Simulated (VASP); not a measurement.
# W (Im-3m) in VASP: single point with PBEsol+D4

Aim: the single point of W with PBEsol+D4.

Program: VASP 6.6.1. These are calculated values, not measurements. Logs are shortened: lines on timing, memory, paths and dates and some standing lists are left out, and cuts for length are marked.

## Step 1: The cell of the first run

It takes space group Im-3m (No. 229, cubic). The conventional cell has a = 3.142 Å, b = 3.142 Å, c = 3.142 Å, α = 90.00°, β = 90.00°, γ = 90.00°. Within 3.6 Å of W (site symmetry m-3m) lie 14 W at 2.72 to 3.14 Å.

## Step 2: Single point, PBEsol+D4

INCAR reads:

```
SYSTEM = W
ALGO = Normal ; EDIFF = 1E-6
ENCUT = 500 ; GGA = PS
GGA_COMPAT = .FALSE. ; ISIF = 2
ISMEAR = 0 ; IVDW = 13
LASPH = .TRUE. ; LCHARG = .FALSE.
LREAL = .FALSE. ; LWAVE = .FALSE.
NBANDS = 13 ; NELM = 120
PREC = Accurate ; SIGMA = 0.1
```

KPOINTS reads:

```
k-points
0
G
  18 18 18
  0 0 0
```

POSCAR reads:

```
W
1.0
   -1.5709879442      1.5709879442      1.5709879442
    1.5709879442     -1.5709879442      1.5709879442
    1.5709879442      1.5709879442     -1.5709879442
W
1
Direct
    0.0000000000      0.0000000000      0.0000000000
```

Potentials or basis: VASP PAW PBE potentials, release 64 (W_sv).

Started as:

```console
$ cat potpaw_PBE.64/W_sv/POTCAR > POTCAR
$ mpirun -np 1 vasp_std > vasp.out
```

OUTCAR:

```text
SYSTEM = W
   EDIFF = 1E-6
   ENCUT = 500
   GGA = PS
   ISIF = 2
   ISMEAR = 0
   IVDW = 13
   LASPH = .TRUE.
   LREAL = .FALSE.
   NELM = 120
   PREC = Accurate

 ion  position               nearest neighbor table
   1  0.000  0.000  0.000-

  LATTYP: Found a body centered cubic cell.
 ALAT       =     3.1419758884

  Lattice vectors:

 A1 = (  -1.5709879442,   1.5709879442,   1.5709879442)
 A2 = (   1.5709879442,  -1.5709879442,   1.5709879442)
 A3 = (   1.5709879442,   1.5709879442,  -1.5709879442)

Analysis of symmetry for initial positions (statically):
=====================================================================
 Subroutine PRICEL returns:
 Original cell was already a primitive cell.

 Routine SETGRP: Setting up the symmetry group for a
 body centered cubic supercell.

 Subroutine GETGRP returns: Found 48 space group operations
 (whereof 48 operations were pure point group operations)
 out of a pool of 48 trial point group operations.

The static configuration has the point symmetry O_h .

Analysis of symmetry for dynamics (positions and initial velocities):
=====================================================================
 Subroutine PRICEL returns:
 Original cell was already a primitive cell.

 Routine SETGRP: Setting up the symmetry group for a
 body centered cubic supercell.

 Subroutine GETGRP returns: Found 48 space group operations
 (whereof 48 operations were pure point group operations)
 out of a pool of 48 trial point group operations.

The dynamic configuration has the point symmetry O_h .

 Subroutine INISYM returns: Found 48 space group operations
 (whereof 48 operations are pure point group operations),
 and found     1 'primitive' translations

----------------------------------------------------------------------------------------

                                     Primitive cell

  volume of cell :      15.5088

  direct lattice vectors                    reciprocal lattice vectors
    -1.570987944  1.570987944  1.570987944     0.000000000  0.318271061  0.318271061
     1.570987944 -1.570987944  1.570987944     0.318271061  0.000000000  0.318271061
     1.570987944  1.570987944 -1.570987944     0.318271061  0.318271061  0.000000000

  length of vectors
     2.721030937  2.721030937  2.721030937     0.450103251  0.450103251  0.450103251

  position of ions in fractional coordinates (direct lattice)
     0.000000000  0.000000000  0.000000000

  ion indices of the primitive-cell ions
   primitive index   ion index
                 1           1

----------------------------------------------------------------------------------------

 KPOINTS: k-points

Automatic generation of k-mesh.
 Grid dimensions read from file:
 generate k-points for:   18   18   18

 Generating k-lattice:

  Cartesian coordinates                     Fractional coordinates (reciprocal lattice)
     0.000000000  0.017681726  0.017681726     0.055555556  0.000000000  0.000000000
     0.017681726  0.000000000  0.017681726     0.000000000  0.055555556  0.000000000
     0.017681726  0.017681726  0.000000000     0.000000000  0.000000000  0.055555556

  Length of vectors
     0.025005736  0.025005736  0.025005736

  Shift w.r.t. Gamma in fractional coordinates (k-lattice)
     0.000000000  0.000000000  0.000000000

 Subroutine IBZKPT returns following result:
 ===========================================

 Found    195 irreducible k-points:

 Following reciprocal coordinates:
            Coordinates               Weight
  0.000000  0.000000  0.000000      1.000000
  0.055556  0.000000  0.000000     12.000000
  0.111111  0.000000  0.000000     12.000000
  0.166667  0.000000  0.000000     12.000000
  0.222222  0.000000  0.000000     12.000000
  0.277778  0.000000  0.000000     12.000000
[... 16 lines left out ...]
  0.333333  0.111111  0.000000     48.000000
  0.388889  0.111111  0.000000     48.000000
 [... further k-points ...]
   k-points           NKPTS =    195   k-points in BZ     NKDIM =    195   number of bands    NBANDS=     13
   number of dos      NEDOS =    301   number of ions     NIONS =      1
   total plane-waves  NPLWV =   8000
   dimension x,y,z NGX =    20 NGY =   20 NGZ =   20
   dimension x,y,z NGXF=    40 NGYF=   40 NGZF=   40
   ions per type =               1
   NGX,Y,Z   is equivalent  to a cutoff of  12.22, 12.22, 12.22 a.u.
   NGXF,Y,Z  is equivalent  to a cutoff of  24.44, 24.44, 24.44 a.u.
 SYSTEM =  W
   PREC   = accura    normal or accurate (medium, high low for compatibility)
   ISTART =      0    job   : 0-new  1-cont  2-samecut
   ICHARG =      2    charge: 1-file 2-atom 10-const
   ISPIN  =      1    spin polarized calculation?
   LNONCOLLINEAR =      F non collinear calculations
   LSORBIT =      F    spin-orbit coupling
   LASPH  =      T    aspherical Exc in radial PAW
   ENCUT  =  500.0 eV  36.75 Ry    6.06 a.u.   4.96  4.96  4.96*2*pi/ulx,y,z
   NELM   =    120;   NELMIN=  2; NELMDL= -5     # of ELM steps
   EDIFF  = 0.1E-05   stopping-criterion for ELM
   LREAL  =      F    real-space projection
   EDIFFG = 0.1E-04   stopping-criterion for IOM
   NSW    =      0    number of steps for IOM
   IBRION =     -1    ionic relax: 0-MD 1-quasi-New 2-CG
   NFREE  =      0    steps in history (QN), initial steepest desc. (CG)
   ISIF   =      2    stress and relaxation
   ISYM   =      2    0-nonsym 1-usesym 2-fastsym
   POTIM  = 0.5000    time-step for ionic-motion
   TEBEG  =    0.0;   TEEND  =   0.0 temperature during run
   PSTRESS=    0.0 pullay stress
   NELECT =      14.0000    total number of electrons
   NUPDOWN=      -1.0000    fix difference up-down
   EMIN   =  10.00;   EMAX   =-10.00  energy-range for DOS
   EFERMI =   0.00;   METHOD = LEGACY
   ISMEAR =     0;   SIGMA  =   0.10  broadening in eV -4-tet -1-fermi 0-gaus
   EFERMI_NEDOS =   21; number of points for ismear=-14 and -15
   IALGO  =     38    algorithm
   IMIX   =      4    mixing-type and parameters
     AMIX     =   0.40;   BMIX     =  1.00
     AMIX_MAG =   1.60;   BMIX_MAG =  1.00
  volume/ion in A,a.u.               =      15.51       104.66
  Fermi-wavevector in a.u.,A,eV,Ry     =   1.582188  2.989901 34.059706  2.503318
  Thomas-Fermi vector in A             =   2.682149
   LORBIT       =      0    0 simple, 1 ext, 2 COOP (PROOUT), +10 PAW based schemes
   GGA     = PS    functional components
   LHFCALC =     F    Hartree Fock is set to
   AEXX    =    0.0000 exact exchange contribution
   IVDW    =    13    specifies the selected vdW correction
   LEPSILON=     F    determine dielectric tensor
   LRPA    =     F    only Hartree local field effects (RPA)
 non-spin polarized calculation
 Gauss-broadening in eV      SIGMA  =   0.10
  energy-cutoff  :      500.00
  volume of cell :       15.51
 maximum number of plane-waves:       410
   NGX =  9   NGY =  9   NGZ =  9

 number of electron      14.0000005 magnetization

 Free energy of the ion-electron system (eV)
  ---------------------------------------------------
  ext. energy  EPLUGINS =         0.00000000
  ---------------------------------------------------
  free energy    TOTEN  =       -13.79835375 eV

  energy without entropy =      -13.79494222  energy(sigma->0) =      -13.79664798

 E-fermi :  11.5835     XC(G=0): -13.8853

 val. band max:       11.5749427294   @ k =  -0.1667   0.1667   0.0556
 cond. band min:      11.5855082545   @ k =  -0.2778   0.3333   0.2222
 fundamental gap:      0.0105655251
 Fermi energy:        11.5835291655

 k-point     1 :       0.0000    0.0000    0.0000
  band No.  band energies     occupation
      1     -62.5235      2.00000
      2     -26.0476      2.00000
      3     -26.0476      2.00000
      4     -26.0476      2.00000
      5       1.8193      2.00000
      6      10.3215      2.00000
      7      10.3215      2.00000
      8      10.3215      2.00000
      9      13.8817      0.00000
     10      13.8817      0.00000
     11      26.1840      0.00000
     12      26.1840      0.00000
     13      26.1840      0.00000

 k-point     2 :       0.0556    0.0000    0.0000
  band No.  band energies     occupation
      1     -62.5190      2.00000
      2     -26.0933      2.00000
      3     -26.0617      2.00000
      4     -26.0479      2.00000
      5       1.9737      2.00000
      6      10.2265      2.00000
      7      10.3005      2.00000
      8      10.4705      2.00000
      9      13.7268      0.00000
     10      13.8822      0.00000
     11      26.3184      0.00000
     12      26.4458      0.00000
     13      26.5730      0.00000

 k-point     3 :       0.1111    0.0000    0.0000
  band No.  band energies     occupation
      1     -62.5063      2.00000
      2     -26.2233      2.00000
      3     -26.1022      2.00000
      4     -26.0486      2.00000
      5       2.4190      2.00000
      6       9.9645      2.00000
      7      10.2090      2.00000
      8      10.9127      2.00000
      9      13.3977      0.00000
     10      13.8915      0.00000
     11      26.6585      0.00000
     12      27.2066      0.00000
     13      27.5697      0.00000

 k-point     4 :       0.1667    0.0000    0.0000
  band No.  band energies     occupation
      1     -62.4866      2.00000
      2     -26.4183      2.00000
      3     -26.1636      2.00000
      4     -26.0498      2.00000
      5       3.0973      2.00000
      6       9.5915      2.00000
      7      10.0033      2.00000
      8      11.6334      0.48101
      9      13.1612      0.00000
     10      13.9287      0.00000
     11      26.9709      0.00000
     12      28.4052      0.00000
     13      28.6628      0.00000

 k-point     5 :       0.2222    0.0000    0.0000
  band No.  band energies     occupation
      1     -62.4624      2.00000
      2     -26.6511      2.00000
      3     -26.2382      2.00000
      4     -26.0512      2.00000
      5       3.8954      2.00000
      6       9.1726      2.00000
      7       9.7548      2.00000
      8      12.6057      0.00000
      9      13.1652      0.00000
     10      14.0138      0.00000
     11      26.8239      0.00000
     12      28.8773      0.00000
     13      29.9668      0.00000
[... 257 lines left out ...]
 k-point    22 :       0.2778    0.1111   -0.0000
  band No.  band energies     occupation
      1     -62.4058      2.00000
      2     -27.1095      2.00000
      3     -26.4175      2.00000
      4     -26.1134      2.00000
      5       5.4964      2.00000
      6       8.4548      2.00000
      7       9.5843      2.00000
      8      13.2799      0.00000
      9      14.6477      0.00000
     10      15.8099      0.00000
     11      25.0247      0.00000
     12      26.5674      0.00000
     13      31.1223      0.00000

 k-point    23 :       0.3333    0.1111    0.0000
  band No.  band energies     occupation
      1     -62.3871      2.00000
      2     -27.2575      2.00000
      3     -26.4893      2.00000
      4     -26.1162      2.00000
      5       5.6353      2.00000
      6       8.2181      2.00000
      7      10.2848      2.00000
      8      13.5789      0.00000
      9      14.7991      0.00000
     10      17.1533      0.00000
     11      23.8733      0.00000
     12      25.1523      0.00000
     13      29.7868      0.00000

 k-point    24 :       0.3889    0.1111    0.0000
  band No.  band energies     occupation
      1     -62.3749      2.00000
      2     -27.3524      2.00000
      3     -26.5362      2.00000
      4     -26.1179      2.00000
      5       5.6161      2.00000
      6       8.0730      2.00000
      7      11.0434      2.00000
      8      13.6657      0.00000
      9      15.0432      0.00000
     10      18.2364      0.00000
     11      22.8181      0.00000
     12      24.2935      0.00000
     13      28.7491      0.00000

 [... further k-points ...]

------------------------ aborting loop because EDIFF is reached ----------------------------------------

  DFT-D4 for vdW energy calculation

  Edisp (eV):   -0.42906

  FORCE on cell =-STRESS in cart. coord.  units (eV):
  Direction    XX          YY          ZZ          XY          YZ          ZX
  --------------------------------------------------------------------------------------
  -------------------------------------------------------------------------------------
  Total       0.06044     0.06044     0.06044     0.00000     0.00000    -0.00000
  in kB       6.24366     6.24366     6.24366     0.00000     0.00000    -0.00000
  external pressure =        6.24 kB  Pullay stress =        0.00 kB

 VOLUME and BASIS-vectors are now :
 -----------------------------------------------------------------------------
  energy-cutoff  :      500.00
  volume of cell :       15.51
      direct lattice vectors                 reciprocal lattice vectors
    -1.570987944  1.570987944  1.570987944     0.000000000  0.318271061  0.318271061
     1.570987944 -1.570987944  1.570987944     0.318271061  0.000000000  0.318271061
     1.570987944  1.570987944 -1.570987944     0.318271061  0.318271061  0.000000000

 POSITION                                       TOTAL-FORCE (eV/Angst)
 -----------------------------------------------------------------------------------
      0.00000      0.00000      0.00000         0.000000      0.000000     -0.000000
 -----------------------------------------------------------------------------------
    total drift:                                0.000000      0.000000      0.000000

  FREE ENERGIE OF THE ION-ELECTRON SYSTEM (eV)
  ---------------------------------------------------
  free  energy   TOTEN  =       -14.2274168178 eV

  energy  without entropy=      -14.2240052910  energy(sigma->0) =      -14.22571105
```

Wall time 25 s (1 thread of Intel Xeon 8481C, shared host); peak memory 0.15 GiB.

Results:

```yaml
Free_energy: -14.2274 eV
Pressure: 0.6 GPa
Band_gap_on_the_k_mesh: zero (bands 7 and 8 overlap by 6.61 eV)
Dispersion_energy_per_atom: -0.429 eV
```

Caveat: the PAW data sets were made with another functional, which shifts forces and pressure a little; spin-orbit coupling is left out, which moves the levels of the heavy elements.
